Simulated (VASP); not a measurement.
# V in VASP: notebook, part 2 of 2

VASP 6.6.1.

### 3 Electric field gradients, PBE, collinear spin, ferromagnetic start (x and y stretched by +4 %, z held)

INCAR

```
PREC = Accurate
ENCUT = 520
EDIFF = 1E-8
ISMEAR = -1
SIGMA = 0.05
LREAL = F
LASPH = T
NELM = 150
ALGO = Normal
ISIF = 2
LWAVE = F
LCHARG = F
ISPIN = 2
MAGMOM = 1.5
LORBIT = 11
LMAXMIX = 4
GGA = PE
LEFG = T
NBANDS = 16
```

KPOINTS

```
Automatic mesh
0
Gamma
  16 16 16
```

POSCAR

```
V
1.0
   -1.5588213415      1.5588213415      1.4988666745
    1.5588213415     -1.5588213415      1.4988666745
    1.5588213415      1.5588213415     -1.4988666745
V
1
Direct
    0.0000000000      0.0000000000      0.0000000000
```

Potentials or basis: VASP PAW PBE potentials, release 64 (V_sv).

Command:

```
cat potpaw_PBE.64/V_sv/POTCAR > POTCAR
mpirun -np 1 vasp_std > vasp.out
```

OUTCAR:

```text
PREC = Accurate
   ENCUT = 520
   EDIFF = 1E-8
   ISMEAR = -1
   LREAL = F
   LASPH = T
   NELM = 150
   ISIF = 2
   ISPIN = 2
   LORBIT = 11
   GGA = PE

 ion  position               nearest neighbor table
   1  0.000  0.000  0.000-

  LATTYP: Found a body centered tetragonal cell.
 ALAT       =     3.1176426830
 C/A-ratio  =     0.9615384615

  Lattice vectors:

 A1 = (  -1.5588213415,   1.5588213415,   1.4988666745)
 A2 = (   1.5588213415,  -1.5588213415,   1.4988666745)
 A3 = (   1.5588213415,   1.5588213415,  -1.4988666745)

Analysis of symmetry for initial positions (statically):
=====================================================================
 Subroutine PRICEL returns:
 Original cell was already a primitive cell.

 Routine SETGRP: Setting up the symmetry group for a
 body centered tetragonal supercell.

 Subroutine GETGRP returns: Found 16 space group operations
 (whereof 16 operations were pure point group operations)
 out of a pool of 16 trial point group operations.

The static configuration has the point symmetry D_4h.
[... 1118 lines left out ...]
     1.558821342  1.558821342 -1.498866675     0.320755167  0.320755167  0.000000000

 POSITION                                       TOTAL-FORCE (eV/Angst)
 -----------------------------------------------------------------------------------
      0.00000      0.00000      0.00000         0.000000      0.000000      0.000000
 -----------------------------------------------------------------------------------
    total drift:                                0.000000      0.000000      0.000000

  FREE ENERGIE OF THE ION-ELECTRON SYSTEM (eV)
  ---------------------------------------------------
  free  energy   TOTEN  =        -8.9495815945 eV

  energy  without entropy=       -8.9323200559  energy(sigma->0) =       -8.94095083

 Electric field gradients (V/A^2)
---------------------------------------------------------------------
 ion       V_xx      V_yy      V_zz      V_xy      V_xz      V_yz
---------------------------------------------------------------------
   1       1.496     1.496    -2.992     0.002     0.002     0.002
---------------------------------------------------------------------

 Electric field gradients after diagonalization (V/A^2)
 (convention: |V_zz| > |V_xx| > |V_yy|)
----------------------------------------------------------------------
 ion       V_xx      V_yy      V_zz     asymmetry (V_yy - V_xx)/ V_zz
----------------------------------------------------------------------
   1       1.498     1.495    -2.992       0.001
----------------------------------------------------------------------

           NMR quadrupolar parameters

 Cq : quadrupolar parameter    Cq=e*Q*V_zz/h
 eta: asymmetry parameters     (V_yy - V_xx)/ V_zz
 Q  : nuclear electric quadrupole moment in mb (millibarn)
----------------------------------------------------------------------
 ion       Cq(MHz)       eta       Q (mb)
----------------------------------------------------------------------
   1      -0.007       0.001       1.000
----------------------------------------------------------------------

 total charge

# of ion       s       p       d       tot
------------------------------------------
    1        2.319   6.198   3.007  11.524

 magnetization (x)

# of ion       s       p       d       tot
------------------------------------------
    1       -0.000  -0.000  -0.000  -0.000
```

OSZICAR:

```text
N       E                     dE             d eps       ncg     rms          rms(c)
DAV:   1     0.937978736857E+02    0.93798E+02   -0.64911E+03 22536   0.879E+02
DAV:   2    -0.861186070584E+01   -0.10241E+03   -0.98404E+02 24392   0.270E+02
DAV:   3    -0.101581991444E+02   -0.15463E+01   -0.15441E+01 25440   0.362E+01
DAV:   4    -0.101646376693E+02   -0.64385E-02   -0.64384E-02 26200   0.246E+00
DAV:   5    -0.101646979128E+02   -0.60244E-04   -0.60245E-04 25688   0.223E-01    0.173E+01
DAV:   6    -0.894158624358E+01    0.12231E+01   -0.18974E+00 22752   0.227E+01    0.192E+00
DAV:   7    -0.895180041253E+01   -0.10214E-01   -0.87964E-02 24288   0.264E+00    0.134E+00
DAV:   8    -0.894969289031E+01    0.21075E-02   -0.53782E-03 25184   0.888E-01    0.847E-01
DAV:   9    -0.894898138583E+01    0.71150E-03   -0.15601E-03 25664   0.428E-01    0.130E-01
DAV:  10    -0.894938381188E+01   -0.40243E-03   -0.62887E-04 24496   0.221E-01    0.758E-02
DAV:  11    -0.894950577111E+01   -0.12196E-03   -0.12935E-04 25976   0.792E-02    0.390E-02
DAV:  12    -0.894955929671E+01   -0.53526E-04   -0.40082E-05 24776   0.378E-02    0.232E-02
DAV:  13    -0.894956969812E+01   -0.10401E-04   -0.34314E-06 26648   0.127E-02    0.165E-02
DAV:  14    -0.894958067639E+01   -0.10978E-04   -0.17436E-05 24704   0.220E-02    0.367E-03
DAV:  15    -0.894958148877E+01   -0.81238E-06   -0.10361E-06 26912   0.624E-03    0.123E-03
DAV:  16    -0.894958161161E+01   -0.12284E-06   -0.89269E-08 22864   0.232E-03    0.452E-04
DAV:  17    -0.894958159874E+01    0.12865E-07   -0.14036E-08 20752   0.939E-04    0.308E-04
DAV:  18    -0.894958159455E+01    0.41923E-08   -0.99642E-10 11296   0.274E-04
   1 F= -.89495816E+01 E0= -.89409508E+01  d E =-.172615E-01  mag=     0.0000
```

stdout:

```text
POSCAR found type information on POSCAR V
 POSCAR found :  1 types and       1 ions
 scaLAPACK will be used
 LDA part: xc-table for (Slater+PW92), standard interpolation
 POSCAR, INCAR and KPOINTS ok, starting setup
 FFT: planning ... GRIDC
 FFT: planning ... GRID_SOFT
 FFT: planning ... GRID
 WAVECAR not read
 entering main loop
ion   1
```

Wall time 67 s (1 thread of Intel Xeon 6975P-C (Granite Rapids), shared host); peak memory 0.23 GiB.

What came out:

* Free energy: -8.9496 eV
* Pressure: -12.0 GPa
* Net moment: 0.00 μB per cell
* Valence electrons inside the program's atomic spheres: V 11.52

Levels at points of the mesh, in eV from the Fermi level:
Spin up:
```
           k point  band 4  band 5  band 6  band 7  band 8  band 9
(0.00, 0.00, 0.00)  -37.24   -6.41    0.20    0.49    0.49    2.03
(0.50, 0.00, 0.00)  -37.25   -2.93   -1.11    1.49    2.22    2.63
(0.50, 0.50, 0.00)  -37.23   -2.92   -0.76    1.19    1.97    2.42
(0.50, 0.50, 0.50)  -37.69   -2.71   -2.61    3.33    3.33    3.40
```
Spin down:
```tsv
k point	band 2	band 3	band 4	band 5	band 6	band 7	band 8	band 9	band 10	band 11
(0.00, 0.00, 0.00)	-37.24	-37.24	-37.24	-6.41	0.20	0.49	0.49	2.03	2.36	19.61
(0.50, 0.00, 0.00)	-37.94	-37.47	-37.25	-2.93	-1.11	1.49	2.22	2.63	3.70	9.34
(0.50, 0.50, 0.00)	-37.94	-37.45	-37.23	-2.92	-0.76	1.19	1.97	2.42	3.66	9.00
(0.50, 0.50, 0.50)	-37.74	-37.74	-37.69	-2.71	-2.61	3.33	3.33	3.40	9.08	9.08
```

Electric field gradients, principal values (V/Å²):
```
atom  least  middle  greatest (by size)
 1 V  1.495   1.498              -2.992
```

Caveat: the cell differs from its parent crystal (x and y stretched by +4 %, z held); without QUAD_EFG the Cq values of the log hold for a quadrupole moment of 1 mb, not for the nuclei.

### 4 Density of states, PBE, collinear spin, ferromagnetic start

This run uses another cell than the first one, of 13.47 Å³/atom, 1.031 times its volume.

POSCAR

```
V
1.0
   -1.4988666745      1.4988666745      1.4988666745
    1.4988666745     -1.4988666745      1.4988666745
    1.4988666745      1.4988666745     -1.4988666745
V
1
Direct
    0.0000000000      0.0000000000      0.0000000000
```

INCAR.step1

```
SYSTEM = V
PREC = Accurate
ENCUT = 520
EDIFF = 1E-6
ISMEAR = -1
SIGMA = 0.05
LREAL = .FALSE.
LASPH = .TRUE.
NELM = 150
ALGO = Normal
ISIF = 2
LWAVE = .FALSE.
LCHARG = .TRUE.
ISPIN = 2
MAGMOM = 1.5
LMAXMIX = 4
GGA = PE
NBANDS = 16
```

KPOINTS.step1

```
Automatic mesh
0
G
  16 16 16
  0 0 0
```

INCAR.step2

```
SYSTEM = V
PREC = Accurate
ENCUT = 520
EDIFF = 1E-6
ISMEAR = -5
SIGMA = 0.05
LREAL = .FALSE.
LASPH = .TRUE.
NELM = 150
ALGO = Normal
ISIF = 2
LWAVE = .FALSE.
LCHARG = .FALSE.
ISPIN = 2
MAGMOM = 1.5
LORBIT = 10
LMAXMIX = 4
GGA = PE
NEDOS = 2001
ICHARG = 11
```

KPOINTS.step2

```
Automatic mesh
0
G
  24 24 24
  0 0 0
```

Command:

```
cat potpaw_PBE.64/V_sv/POTCAR > POTCAR
cp INCAR.step1 INCAR
cp KPOINTS.step1 KPOINTS
mpirun -np 1 vasp_std > vasp.out
cp INCAR.step2 INCAR
cp KPOINTS.step2 KPOINTS
mpirun -np 1 vasp_std > vasp.out
```

It took 3 min on 1 thread of AMD EPYC 7R43 (Zen 3), shared host; peak memory 0.23 GiB.

The run converged. Its results:

```
Net moment                                            : 0.00 μB per cell
Valence electrons inside the program's atomic spheres : V 11.65
```

Levels at points of the mesh, in eV from the Fermi level:
Spin up:
```
           k point  band 3  band 4  band 5  band 6  band 7  band 8  band 9  band 10  band 11
(0.00, 0.00, 0.00)  -37.02  -37.02   -6.58    0.42    0.42    0.42    2.43     2.43    20.50
(0.50, 0.00, 0.00)  -37.30  -37.02   -3.16   -1.12    1.65    2.43    2.79     4.12    10.18
(0.50, 0.50, 0.50)  -37.63  -37.63   -2.98   -2.98    3.73    3.73    3.73    10.21    10.21
```
Spin down:
```tsv
k point	band 5	band 6	band 7	band 8	band 9	band 10
(0.00, 0.00, 0.00)	-6.58	0.42	0.42	0.42	2.43	2.43
(0.50, 0.00, 0.00)	-3.16	-1.12	1.65	2.43	2.79	4.12
(0.50, 0.50, 0.50)	-2.98	-2.98	3.73	3.73	3.73	10.21
```

Caveat: tetrahedron occupations give inexact forces and stress in metals.

### 5 Overview

| task | cell | k mesh for the DOS | occupations for the DOS | gap on the mesh (eV) | pressure (GPa) | moment (μB) |
| --- | --- | --- | --- | --- | --- | --- |
| electric field gradients | a = 2.570 Å, angles 109.9, 109.9, 108.7°, 1 atom | - | - | none | 6.1 | 0.00 |
| electric field gradients | a = 2.666 Å, angles 108.4, 108.4, 111.6°, 1 atom | - | - | none | -12.0 | 0.00 |
| density of states | a = 2.596 Å, angles 109.5°, 1 atom | 24 × 24 × 24 | tetrahedron | - | - | 0.00 |

Alike in all rows: level PBE; potentials or basis VASP PAW PBE potentials, release 64 (V_sv); spin collinear, ferromagnetic start; k mesh 16 × 16 × 16; cutoff (eV) 520; smearing fermi-dirac 0.05 eV.

Caveats: tetrahedron occupations give inexact forces and stress in metals (some runs).

Total energies depend on the potentials used, so only differences within one code and one set of settings carry meaning.
